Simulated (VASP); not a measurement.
# Na (I4/mmm) in VASP: further runs

Na is run at these levels: PBE; tasks: electric field gradients.

All numbers are computed with VASP 6.6.1; they aren't measurements. Logs are shortened: lines on timing, memory, paths and dates and some standing lists are left out, and cuts for length are marked.

## Step 1: The cell of the first run

Symmetry: I4/mmm, No. 139, tetragonal system. The conventional cell has a = 4.277 Å, b = 4.277 Å, c = 4.235 Å, α = 90.00°, β = 90.00°, γ = 90.00°. Na (site symmetry 4/mmm) has 14 Na at 3.69 to 4.28 Å within 4.8 Å.

## Step 2: Electric field gradients, PBE (equal xx and yy strain of +1 %)

Contents of INCAR:

```
SYSTEM = Na
PREC = Accurate
ENCUT = 520
EDIFF = 1E-8
ISMEAR = -1
SIGMA = 0.05
LREAL = .FALSE.
LASPH = .TRUE.
NELM = 100
ALGO = Normal
ISIF = 2
LWAVE = .FALSE.
LCHARG = .FALSE.
GGA = PE
LEFG = .TRUE.
NBANDS = 10
```

Contents of KPOINTS:

```
regular mesh
0
G
  12 12 12
  0 0 0
```

Contents of POSCAR:

```
Na
1.0
   -2.1386750000      2.1386750000      2.1175000000
    2.1386750000     -2.1386750000      2.1175000000
    2.1386750000      2.1386750000     -2.1175000000
Na
1
Direct
    0.0000000000      0.0000000000      0.0000000000
```

Potentials or basis: VASP PAW PBE potentials, release 64 (Na_pv).

Launch:

```
$ cat potpaw_PBE.64/Na_pv/POTCAR > POTCAR
$ mpirun -np 1 vasp_std > vasp.out
```

OUTCAR:

```text
SYSTEM = Na
   PREC = Accurate
   ENCUT = 520
   EDIFF = 1E-8
   ISMEAR = -1
   LREAL = .FALSE.
   LASPH = .TRUE.
   NELM = 100
   ISIF = 2
   GGA = PE

 ion  position               nearest neighbor table
   1  0.000  0.000  0.000-

  LATTYP: Found a body centered tetragonal cell.
 ALAT       =     4.2773500000
 C/A-ratio  =     0.9900990099

  Lattice vectors:

 A1 = (  -2.1386750000,   2.1386750000,   2.1175000000)
 A2 = (   2.1386750000,  -2.1386750000,   2.1175000000)
 A3 = (   2.1386750000,   2.1386750000,  -2.1175000000)

Analysis of symmetry for initial positions (statically):
=====================================================================
 Subroutine PRICEL returns:
 Original cell was already a primitive cell.

 Routine SETGRP: Setting up the symmetry group for a
 body centered tetragonal supercell.

 Subroutine GETGRP returns: Found 16 space group operations
 (whereof 16 operations were pure point group operations)
 out of a pool of 16 trial point group operations.

The static configuration has the point symmetry D_4h.

Analysis of symmetry for dynamics (positions and initial velocities):
=====================================================================
 Subroutine PRICEL returns:
 Original cell was already a primitive cell.

 Routine SETGRP: Setting up the symmetry group for a
 body centered tetragonal supercell.

 Subroutine GETGRP returns: Found 16 space group operations
 (whereof 16 operations were pure point group operations)
 out of a pool of 16 trial point group operations.

The dynamic configuration has the point symmetry D_4h.

 Subroutine INISYM returns: Found 16 space group operations
 (whereof 16 operations are pure point group operations),
 and found     1 'primitive' translations

----------------------------------------------------------------------------------------

                                     Primitive cell

  volume of cell :      38.7412

  direct lattice vectors                    reciprocal lattice vectors
    -2.138675000  2.138675000  2.117500000     0.000000000  0.233789613  0.236127509
     2.138675000 -2.138675000  2.117500000     0.233789613  0.000000000  0.236127509
     2.138675000  2.138675000 -2.117500000     0.233789613  0.233789613  0.000000000

  length of vectors
     3.692108850  3.692108850  3.692108850     0.332285696  0.332285696  0.330628441

  position of ions in fractional coordinates (direct lattice)
[... 120 lines left out ...]
  free energy    TOTEN  =        -1.30948524 eV

  energy without entropy =       -1.30410527  energy(sigma->0) =       -1.30679525

 E-fermi :   0.1715     XC(G=0):  -6.3887

 val. band max:        0.1693899527   @ k =  -0.2500  -0.3333   0.1667
 cond. band min:       0.2279457237   @ k =   0.5000   0.3333   0.0000
 fundamental gap:      0.0585557710
 Fermi energy:         0.1714527061

 k-point     1 :       0.0000    0.0000    0.0000
  band No.  band energies     occupation
      1     -24.7318      2.00000
      2     -24.7317      2.00000
      3     -24.7317      2.00000
      4      -2.9812      2.00000
      5      11.5573      0.00000
      6      11.7045      0.00000
      7      11.7045      0.00000
      8      12.5584      0.00000
      9      12.7037      0.00000
     10      13.1149      0.00000
[... 287 lines left out ...]
 k-point    24 :      -0.4167    0.1667    0.0000
  band No.  band energies     occupation
      1     -24.7547      2.00000
      2     -24.7407      2.00000
      3     -24.7339      2.00000
      4      -0.7739      2.00000
      5       4.5492      0.00000
      6       5.9296      0.00000
      7       8.6910      0.00000
      8      11.0230      0.00000
      9      12.6488      0.00000
     10      13.9458      0.00000

 [... further k-points ...]

------------------------ aborting loop because EDIFF is reached ----------------------------------------

  FORCE on cell =-STRESS in cart. coord.  units (eV):
  Direction    XX          YY          ZZ          XY          YZ          ZX
  --------------------------------------------------------------------------------------
  -------------------------------------------------------------------------------------
  Total       -0.0773793     -0.0773793     -0.0861217      0.0000000      0.0000000      0.0000000
  in kB       -3.2000933     -3.2000933     -3.5616410      0.0000000      0.0000000      0.0000000
  external PRESSURE =      -3.3206092 kB  Pullay stress =       0.0000000 kB

 VOLUME and BASIS-vectors are now :
 -----------------------------------------------------------------------------
  energy-cutoff  :      520.00
  volume of cell :       38.74
      direct lattice vectors                 reciprocal lattice vectors
    -2.138675000  2.138675000  2.117500000     0.000000000  0.233789613  0.236127509
     2.138675000 -2.138675000  2.117500000     0.233789613  0.000000000  0.236127509
     2.138675000  2.138675000 -2.117500000     0.233789613  0.233789613  0.000000000

 POSITION                                       TOTAL-FORCE (eV/Angst)
 -----------------------------------------------------------------------------------
      0.00000      0.00000      0.00000         0.000000      0.000000      0.000000
 -----------------------------------------------------------------------------------
    total drift:                               -0.000000     -0.000000     -0.000000

  FREE ENERGIE OF THE ION-ELECTRON SYSTEM (eV)
  ---------------------------------------------------
  free  energy   TOTEN  =        -1.3094852405 eV

  energy  without entropy=       -1.3041052685  energy(sigma->0) =       -1.30679525

 Electric field gradients (V/A^2)
---------------------------------------------------------------------
 ion       V_xx      V_yy      V_zz      V_xy      V_xz      V_yz
---------------------------------------------------------------------
   1      -0.032    -0.032     0.064    -0.002    -0.002    -0.002
---------------------------------------------------------------------

 Electric field gradients after diagonalization (V/A^2)
 (convention: |V_zz| > |V_xx| > |V_yy|)
----------------------------------------------------------------------
 ion       V_xx      V_yy      V_zz     asymmetry (V_yy - V_xx)/ V_zz
----------------------------------------------------------------------
   1      -0.035    -0.030     0.064       0.077
----------------------------------------------------------------------

           NMR quadrupolar parameters

 Cq : quadrupolar parameter    Cq=e*Q*V_zz/h
 eta: asymmetry parameters     (V_yy - V_xx)/ V_zz
 Q  : nuclear electric quadrupole moment in mb (millibarn)
----------------------------------------------------------------------
 ion       Cq(MHz)       eta       Q (mb)
----------------------------------------------------------------------
   1       0.000       0.077       1.000
----------------------------------------------------------------------
```

Run time: 31 s. Hardware: 1 thread of Intel Xeon Platinum 8488C (Sapphire Rapids), shared host; peak memory 0.18 GiB.

What came out:

* Free energy: -1.3095 eV
* Pressure: -0.3 GPa
* Band gap on the k mesh: zero (an odd number of electrons rules out a gap without spin polarisation)
* Largest electric field gradient by atom: Na +0.06 V/Å²

Caveat: the cell differs from its parent crystal (equal xx and yy strain of +1 %); without QUAD_EFG the Cq values of the log hold for a quadrupole moment of 1 mb, not for the nuclei.

## Step 3: Electric field gradients, PBE (equal xx and yy strain of +1 %)

Contents of INCAR:

```
PREC = Accurate
ENCUT = 520
EDIFF = 1E-8
ISMEAR = -1
SIGMA = 0.05
LREAL = F
LASPH = T
NELM = 60
ALGO = Normal
ISIF = 2
LWAVE = F
LCHARG = F
GGA = PE
LEFG = T
NBANDS = 10
```

Contents of KPOINTS:

```
regular mesh
0
Gamma
  12 12 12
```

POSCAR is that of step 2.

Potentials or basis: VASP PAW PBE potentials, release 64 (Na_pv).

Launch:

```
$ cat potpaw_PBE.64/Na_pv/POTCAR > POTCAR
$ mpirun -np 1 vasp_std > vasp.out
```

OUTCAR:

```text
PREC = Accurate
   ENCUT = 520
   EDIFF = 1E-8
   ISMEAR = -1
   LREAL = F
   LASPH = T
   NELM = 60
   ISIF = 2
   GGA = PE

 ion  position               nearest neighbor table
   1  0.000  0.000  0.000-

  LATTYP: Found a body centered tetragonal cell.
 ALAT       =     4.2773500000
 C/A-ratio  =     0.9900990099

  Lattice vectors:

 A1 = (  -2.1386750000,   2.1386750000,   2.1175000000)
 A2 = (   2.1386750000,  -2.1386750000,   2.1175000000)
 A3 = (   2.1386750000,   2.1386750000,  -2.1175000000)

Analysis of symmetry for initial positions (statically):
=====================================================================
 Subroutine PRICEL returns:
 Original cell was already a primitive cell.

 Routine SETGRP: Setting up the symmetry group for a
 body centered tetragonal supercell.

 Subroutine GETGRP returns: Found 16 space group operations
 (whereof 16 operations were pure point group operations)
 out of a pool of 16 trial point group operations.

The static configuration has the point symmetry D_4h.

Analysis of symmetry for dynamics (positions and initial velocities):
=====================================================================
 Subroutine PRICEL returns:
 Original cell was already a primitive cell.

 Routine SETGRP: Setting up the symmetry group for a
 body centered tetragonal supercell.

 Subroutine GETGRP returns: Found 16 space group operations
 (whereof 16 operations were pure point group operations)
 out of a pool of 16 trial point group operations.

The dynamic configuration has the point symmetry D_4h.

 Subroutine INISYM returns: Found 16 space group operations
[... 156 lines left out ...]
      6      11.7045      0.00000
      7      11.7045      0.00000
      8      12.5584      0.00000
      9      12.7037      0.00000
     10      13.1149      0.00000
[... 287 lines left out ...]
 k-point    24 :      -0.4167    0.1667    0.0000
  band No.  band energies     occupation
      1     -24.7547      2.00000
      2     -24.7407      2.00000
      3     -24.7339      2.00000
      4      -0.7739      2.00000
      5       4.5492      0.00000
      6       5.9296      0.00000
      7       8.6910      0.00000
      8      11.0230      0.00000
      9      12.6488      0.00000
     10      13.9458      0.00000

 [... further k-points ...]

------------------------ aborting loop because EDIFF is reached ----------------------------------------

  FORCE on cell =-STRESS in cart. coord.  units (eV):
  Direction    XX          YY          ZZ          XY          YZ          ZX
  --------------------------------------------------------------------------------------
  -------------------------------------------------------------------------------------
  Total       -0.0773793     -0.0773793     -0.0861217      0.0000000      0.0000000      0.0000000
  in kB       -3.2000933     -3.2000933     -3.5616410      0.0000000      0.0000000      0.0000000
  external PRESSURE =      -3.3206092 kB  Pullay stress =       0.0000000 kB

 VOLUME and BASIS-vectors are now :
 -----------------------------------------------------------------------------
  energy-cutoff  :      520.00
  volume of cell :       38.74
      direct lattice vectors                 reciprocal lattice vectors
    -2.138675000  2.138675000  2.117500000     0.000000000  0.233789613  0.236127509
     2.138675000 -2.138675000  2.117500000     0.233789613  0.000000000  0.236127509
     2.138675000  2.138675000 -2.117500000     0.233789613  0.233789613  0.000000000

 POSITION                                       TOTAL-FORCE (eV/Angst)
 -----------------------------------------------------------------------------------
      0.00000      0.00000      0.00000         0.000000      0.000000      0.000000
 -----------------------------------------------------------------------------------
    total drift:                               -0.000000     -0.000000     -0.000000

  FREE ENERGIE OF THE ION-ELECTRON SYSTEM (eV)
  ---------------------------------------------------
  free  energy   TOTEN  =        -1.3094852405 eV

  energy  without entropy=       -1.3041052685  energy(sigma->0) =       -1.30679525

 Electric field gradients (V/A^2)
---------------------------------------------------------------------
 ion       V_xx      V_yy      V_zz      V_xy      V_xz      V_yz
---------------------------------------------------------------------
   1      -0.032    -0.032     0.064    -0.002    -0.002    -0.002
---------------------------------------------------------------------

 Electric field gradients after diagonalization (V/A^2)
 (convention: |V_zz| > |V_xx| > |V_yy|)
----------------------------------------------------------------------
 ion       V_xx      V_yy      V_zz     asymmetry (V_yy - V_xx)/ V_zz
----------------------------------------------------------------------
   1      -0.035    -0.030     0.064       0.077
----------------------------------------------------------------------

           NMR quadrupolar parameters

 Cq : quadrupolar parameter    Cq=e*Q*V_zz/h
 eta: asymmetry parameters     (V_yy - V_xx)/ V_zz
 Q  : nuclear electric quadrupole moment in mb (millibarn)
----------------------------------------------------------------------
 ion       Cq(MHz)       eta       Q (mb)
----------------------------------------------------------------------
   1       0.000       0.077       1.000
----------------------------------------------------------------------
```

stdout:

```text
POSCAR found type information on POSCAR Na
 POSCAR found :  1 types and       1 ions
 scaLAPACK will be used
 LDA part: xc-table for (Slater+PW92), standard interpolation
 POSCAR, INCAR and KPOINTS ok, starting setup
 FFT: planning ... GRIDC
 FFT: planning ... GRID_SOFT
 FFT: planning ... GRID
 WAVECAR not read
 entering main loop
ion   1
```

It took 36 s on 1 thread of Intel Xeon Platinum 8488C (Sapphire Rapids), shared host; peak memory 0.18 GiB.

What came out:

| Quantity | Value |
| --- | --- |
| Free energy | -1.3095 eV |
| Pressure | -0.3 GPa |
| Band gap on the k mesh | zero (an odd number of electrons rules out a gap without spin polarisation) |
| Largest electric field gradient by atom | Na +0.06 V/Å² |

Levels at points of the mesh, in eV from the Fermi level:
| k point | band 1 | band 2 | band 3 | band 4 | band 5 | band 6 | band 7 | band 8 | band 9 |
| --- | --- | --- | --- | --- | --- | --- | --- | --- | --- |
| (0.00, 0.00, 0.00) | -24.90 | -24.90 | -24.90 | -3.15 | 11.39 | 11.53 | 11.53 | 12.39 | 12.53 |
| (0.50, 0.00, 0.00) | -24.93 | -24.91 | -24.90 | 0.79 | 1.22 | 8.02 | 8.85 | 9.00 | 10.04 |
| (0.50, 0.50, 0.00) | -24.93 | -24.91 | -24.90 | 0.76 | 1.17 | 8.14 | 8.98 | 9.13 | 10.11 |
| (0.50, 0.50, 0.50) | -24.93 | -24.93 | -24.92 | 4.44 | 4.52 | 4.73 | 4.73 | 4.89 | 7.37 |

Caveat: the cell differs from its parent crystal (equal xx and yy strain of +1 %); without QUAD_EFG the Cq values of the log hold for a quadrupole moment of 1 mb, not for the nuclei.

(Continued in part 2 of 2.)

The gap in the log of VASP goes by the Fermi energy; the results here count the filled bands.